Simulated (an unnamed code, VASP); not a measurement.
# Zn: VASP beside the unnamed code

```
Zn
1.0
     2.50448    0.00000    0.00000
    -1.25224    2.16894    0.00000
     0.00000    0.00000    9.35178
Zn
4
Direct
  0.00000 0.00000 0.00000
  0.00000 0.00000 0.50000
  0.33333 0.66667 0.25000
  0.66667 0.33333 0.75000
```

Alike in both runs: task single point; functional r2SCAN; k mesh 16 × 16 × 4; occupations fermi-dirac, width 0.1 eV; no spin polarisation.

|  | VASP | unnamed code |
| --- | --- | --- |
| version | VASP 6.6.1 | unnamed code |
| potentials or method | VASP PAW PBE potentials, release 64 (Zn) | plane waves (500 eV) with PAW, scalar-relativistic |
| plane-wave cutoff (eV) | 520 | 500 |
| valence electrons in the cell | 48 | 48 |

```tsv
	VASP	unnamed code	unnamed code less VASP
pressure (GPa)	16.7	15.9	-0.79
traceless stress, the component that is largest in VASP (GPa)	-5.15	-4.88	+0.269
```

VASP's potentials were made for PBE, not for r2SCAN. The functional is the same, so the differences come from potentials, cutoffs and numerics.

Cost of the runs:

- unnamed code: 30 s of wall time on 1 thread of an Intel Xeon Platinum 8259CL (Skylake/Cascade Lake), started by `dft run input.yaml --threads 1 --pin off --max-ram 3584MiB --backend cpu --events-out ev --progress --plain --runs-dir out`.

Each time is that of a single run on a host shared with other jobs, which can slow it. A run may also have computed things that aren't shown. The unnamed code was a development build.
